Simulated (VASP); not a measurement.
# BaCd4Ge3 (R-3m) in VASP: single point with PBE

Aim: the single point of BaCd4Ge3 with PBE.

Everything below comes from runs of VASP 6.6.1. Logs are shortened: lines on timing, memory, paths and dates and some standing lists are left out, and cuts for length are marked.

## (1) The cell of the first run

Symmetry: R-3m, No. 166, trigonal system. The conventional cell has a = 4.587 Å, b = 4.587 Å, c = 35.361 Å, α = 90.00°, β = 90.00°, γ = 120.00°. Within 4.4 Å of Ba (site symmetry -3m) lie 6 Ge at 3.37 Å and 6 Cd at 3.92 Å. Within 3.6 Å of Cd (site symmetry 3m) lie 4 Ge at 2.77 to 3.00 Å and 3 Cd at 3.26 Å. Within 3.6 Å of Cd (site symmetry 3m) lie 4 Ge at 2.71 to 2.87 Å and 6 Cd at 3.26 to 3.44 Å. Within 3.6 Å of Ge (site symmetry 3m) lie 4 Cd at 2.71 to 2.77 Å and 3 Ba at 3.37 Å. Ge (site symmetry -3m) has 8 Cd at 2.87 to 3.00 Å within 3.8 Å.

## (2) Single point, PBE

Contents of INCAR:

```
PREC = Accurate
ENCUT = 520
EDIFF = 1E-6
ISMEAR = -1
SIGMA = 0.0419
LREAL = F
LASPH = T
NELM = 80
ALGO = Normal
ISIF = 2
LWAVE = F
LCHARG = F
GGA = PE
NBANDS = 60
```

Contents of KPOINTS:

```
Automatic mesh
0
Gamma
  5 5 5
```

Contents of POSCAR:

```
BaCd4Ge3
1.0
    4.5867527641      0.0000003067      0.0000000644
   -2.2933766477      3.9722442612     -0.0000000322
   -2.2933766360      1.3240813182     11.7871336852
Ba Cd Ge
1 4 3
Direct
    0.5000000000      0.5000000000      0.5000000000
    0.0847888275      0.9152111725      0.2543664826
    0.9152111725      0.0847888275      0.7456335174
    0.3023543520      0.6976456480      0.9070630561
    0.6976456480      0.3023543520      0.0929369439
    0.2258119750      0.7741880250      0.6774359251
    0.7741880250      0.2258119750      0.3225640749
    0.0000000000      0.0000000000      0.0000000000
```

Potentials or basis: VASP PAW PBE potentials, release 64 (Ba_sv, Cd, Ge_d).

Command:

```bash
$ cat potpaw_PBE.64/Ba_sv/POTCAR potpaw_PBE.64/Cd/POTCAR potpaw_PBE.64/Ge_d/POTCAR > POTCAR
$ mpirun -np 1 vasp_std > vasp.out
```

OUTCAR:

```text
PREC = Accurate
   ENCUT = 520
   EDIFF = 1E-6
   ISMEAR = -1
   LREAL = F
   LASPH = T
   NELM = 80
   ISIF = 2
   GGA = PE

 ion  position               nearest neighbor table
   1  0.500  0.500  0.500-   7 3.37   6 3.37   6 3.37   7 3.37   6 3.37   7 3.37   3 3.92   2 3.92
                             2 3.92   3 3.92   2 3.92   3 3.92
   2  0.085  0.915  0.254-   7 2.77   7 2.77   7 2.77   8 3.00   5 3.26   5 3.26   5 3.26   1 3.92
                             1 3.92   1 3.92
   3  0.915  0.085  0.746-   6 2.77   6 2.77   6 2.77   8 3.00   4 3.26   4 3.26   4 3.26   1 3.92
                             1 3.92   1 3.92
   4  0.302  0.698  0.907-   6 2.71   8 2.87   8 2.87   8 2.87   3 3.26   3 3.26   3 3.26   5 3.44
                             5 3.44   5 3.44
   5  0.698  0.302  0.093-   7 2.71   8 2.87   8 2.87   8 2.87   2 3.26   2 3.26   2 3.26   4 3.44
                             4 3.44   4 3.44
   6  0.226  0.774  0.677-   4 2.71   3 2.77   3 2.77   3 2.77   1 3.37   1 3.37   1 3.37
   7  0.774  0.226  0.323-   5 2.71   2 2.77   2 2.77   2 2.77   1 3.37   1 3.37   1 3.37
   8  0.000  0.000  0.000-   4 2.87   5 2.87   4 2.87   5 2.87   5 2.87   4 2.87   2 3.00   3 3.00

  LATTYP: Found a trigonal (rhomboedric) cell.
 ALAT       =    12.0809473240
 COS(alpha) =     0.9279259900

  Lattice vectors:

 A1 = (   0.0000000117,  -2.6481629430,  11.7871337174)
 A2 = (   2.2933761281,   1.3240816249,  11.7871337496)
 A3 = (  -2.2933766360,   1.3240813182,  11.7871336852)

Analysis of symmetry for initial positions (statically):
=====================================================================
 Subroutine PRICEL returns:
 Original cell was already a primitive cell.

 Routine SETGRP: Setting up the symmetry group for a
 trigonal (rhombohedral) supercell.

 Subroutine GETGRP returns: Found 12 space group operations
 (whereof 12 operations were pure point group operations)
 out of a pool of 12 trial point group operations.

The static configuration has the point symmetry D_3d.

Analysis of symmetry for dynamics (positions and initial velocities):
=====================================================================
 Subroutine PRICEL returns:
 Original cell was already a primitive cell.

 Routine SETGRP: Setting up the symmetry group for a
 trigonal (rhombohedral) supercell.

 Subroutine GETGRP returns: Found 12 space group operations
 (whereof 12 operations were pure point group operations)
 out of a pool of 12 trial point group operations.

The dynamic configuration has the point symmetry D_3d.

 Subroutine INISYM returns: Found 12 space group operations
[... 110 lines left out ...]
   ISYM   =      2    0-nonsym 1-usesym 2-fastsym
   POTIM  = 0.5000    time-step for ionic-motion
   TEBEG  =    0.0;   TEEND  =   0.0 temperature during run
   PSTRESS=    0.0 pullay stress
   NELECT =     100.0000    total number of electrons
   NUPDOWN=      -1.0000    fix difference up-down
   EMIN   =  10.00;   EMAX   =-10.00  energy-range for DOS
   EFERMI =   0.00;   METHOD = LEGACY
   ISMEAR =    -1;   SIGMA  =   0.04  broadening in eV -4-tet -1-fermi 0-gaus
   EFERMI_NEDOS =   21; number of points for ismear=-14 and -15
   IALGO  =     38    algorithm
   IMIX   =      4    mixing-type and parameters
     AMIX     =   0.40;   BMIX     =  1.00
     AMIX_MAG =   1.60;   BMIX_MAG =  1.00
  volume/ion in A,a.u.               =      26.84       181.16
  Fermi-wavevector in a.u.,A,eV,Ry     =   1.268893  2.397860 21.906596  1.610089
  Thomas-Fermi vector in A             =   2.401963
   LORBIT       =      0    0 simple, 1 ext, 2 COOP (PROOUT), +10 PAW based schemes
   GGA     = PE    functional components
   LHFCALC =     F    Hartree Fock is set to
   AEXX    =    0.0000 exact exchange contribution
   IVDW    =     0    specifies the selected vdW correction
   LEPSILON=     F    determine dielectric tensor
   LRPA    =     F    only Hartree local field effects (RPA)
 non-spin polarized calculation
  energy-cutoff  :      520.00
  volume of cell :      214.76
 maximum number of plane-waves:      5833
 NGX is ok and might be reduce to    36

 number of electron     100.0000020 magnetization

 Free energy of the ion-electron system (eV)
  ---------------------------------------------------
  ext. energy  EPLUGINS =         0.00000000
  ---------------------------------------------------
  free energy    TOTEN  =       -19.31881279 eV

  energy without entropy =      -19.29011526  energy(sigma->0) =      -19.30446403

 E-fermi :   2.6318     XC(G=0):  -9.7186

 val. band max:        2.6152812865   @ k =   0.0000   0.0000   0.0000
 cond. band min:       2.6566768562   @ k =  -0.4000   0.2000  -0.0000
 fundamental gap:      0.0413955697
 Fermi energy:         2.6318106298

 k-point     1 :       0.0000    0.0000    0.0000
  band No.  band energies     occupation
      1     -25.0768      2.00000
      2     -21.7471      2.00000
      3     -21.7471      2.00000
      4     -21.7345      2.00000
      5     -21.7302      2.00000
      6     -21.7302      2.00000
[... 1186 lines left out ...]
     59       6.4066      0.00000
     60       6.7299      0.00000

------------------------ aborting loop because EDIFF is reached ----------------------------------------

  FORCE on cell =-STRESS in cart. coord.  units (eV):
  Direction    XX          YY          ZZ          XY          YZ          ZX
  --------------------------------------------------------------------------------------
  -------------------------------------------------------------------------------------
  Total        0.4079275      0.4079275      0.3721233     -0.0000000      0.0000000      0.0000000
  in kB        3.0432952      3.0432952      2.7761819     -0.0000000      0.0000000      0.0000000
  external PRESSURE =       2.9542574 kB  Pullay stress =       0.0000000 kB

 VOLUME and BASIS-vectors are now :
 -----------------------------------------------------------------------------
  energy-cutoff  :      520.00
  volume of cell :      214.76
      direct lattice vectors                 reciprocal lattice vectors
     4.586752764  0.000000307  0.000000064     0.218019155  0.125873437  0.028279425
    -2.293376648  3.972244261 -0.000000032    -0.000000016  0.251746845 -0.028279422
    -2.293376636  1.324081318 11.787133685    -0.000000001 -0.000000000  0.084838267

 POSITION                                       TOTAL-FORCE (eV/Angst)
 -----------------------------------------------------------------------------------
     -0.00000      2.64816      5.89357         0.000000      0.000000     -0.000000
     -2.29338      3.97224      2.99825        -0.000000      0.000000      0.001066
      2.29338      1.32408      8.78888         0.000000     -0.000000     -0.001066
     -2.29338      3.97224     10.69167        -0.000000      0.000000      0.008578
      2.29338      1.32408      1.09546         0.000000     -0.000000     -0.008578
     -2.29338      3.97224      7.98503         0.000000     -0.000000     -0.004250
      2.29338      1.32408      3.80211        -0.000000      0.000000      0.004250
      0.00000      0.00000      0.00000         0.000000      0.000000     -0.000000
 -----------------------------------------------------------------------------------
    total drift:                                0.000000      0.000000     -0.000000

  FREE ENERGIE OF THE ION-ELECTRON SYSTEM (eV)
  ---------------------------------------------------
  free  energy   TOTEN  =       -19.3188127944 eV

  energy  without entropy=      -19.2901152626  energy(sigma->0) =      -19.30446403
```

OSZICAR:

```text
N       E                     dE             d eps       ncg     rms          rms(c)
DAV:   1     0.126250959639E+04    0.12625E+04   -0.46064E+04  3044   0.318E+03
DAV:   2     0.194714716808E+03   -0.10678E+04   -0.10231E+04  2304   0.105E+03
DAV:   3    -0.468286989827E+01   -0.19940E+03   -0.19500E+03  2384   0.240E+02
DAV:   4    -0.208651528558E+02   -0.16182E+02   -0.15994E+02  2988   0.741E+01
DAV:   5    -0.213829008092E+02   -0.51775E+00   -0.51623E+00  3060   0.123E+01    0.821E+00
DAV:   6    -0.194110663526E+02    0.19718E+01   -0.92947E+00  2864   0.147E+01    0.731E+00
DAV:   7    -0.193224322410E+02    0.88634E-01   -0.17215E+00  2556   0.649E+00    0.480E+00
DAV:   8    -0.193157934898E+02    0.66388E-02   -0.27551E-01  2444   0.352E+00    0.139E+00
DAV:   9    -0.193186318921E+02   -0.28384E-02   -0.26042E-02  2772   0.117E+00    0.287E-01
DAV:  10    -0.193183057735E+02    0.32612E-03   -0.26957E-03  2744   0.360E-01    0.145E-01
DAV:  11    -0.193187455280E+02   -0.43975E-03   -0.12545E-03  2472   0.179E-01    0.438E-02
DAV:  12    -0.193187923648E+02   -0.46837E-04   -0.97875E-05  2704   0.683E-02    0.289E-02
DAV:  13    -0.193188092127E+02   -0.16848E-04   -0.24368E-05  2272   0.278E-02    0.549E-03
DAV:  14    -0.193188123190E+02   -0.31063E-05   -0.44359E-06  2360   0.111E-02    0.248E-03
DAV:  15    -0.193188127944E+02   -0.47540E-06   -0.11797E-06  1680   0.600E-03
   1 F= -.19318813E+02 E0= -.19304464E+02  d E =-.286975E-01
```

stdout:

```text
POSCAR found type information on POSCAR BaCdGe
 POSCAR found :  3 types and       8 ions
 scaLAPACK will be used
 LDA part: xc-table for (Slater+PW92), standard interpolation
 POSCAR, INCAR and KPOINTS ok, starting setup
 FFT: planning ... GRIDC
 FFT: planning ... GRID_SOFT
 FFT: planning ... GRID
 WAVECAR not read
 entering main loop
```

Wall time 5.8 min (1 thread of Intel Xeon Platinum 8259CL at 2.50GHz (Skylake/Cascade Lake), shared host); peak memory 0.46 GiB.

What came out:

```
Free energy            : -19.3188 eV
Pressure               : 0.3 GPa
Largest force          : 0.009 eV/Å
Band gap on the k mesh : zero (bands 50 and 51 overlap by 1.44 eV)
```

Forces on the atoms (eV/Å):
```
Ba   0.000  0.000  0.000
Cd   0.000  0.000  0.001
Cd   0.000  0.000 -0.001
Cd   0.000  0.000  0.009
Cd   0.000  0.000 -0.009
Ge   0.000  0.000 -0.004
Ge   0.000  0.000  0.004
Ge   0.000  0.000  0.000
```

Caveat: spin-orbit coupling is left out, which moves the levels of the heavy elements.

The gap in the log of VASP goes by the Fermi energy; the results here count the filled bands.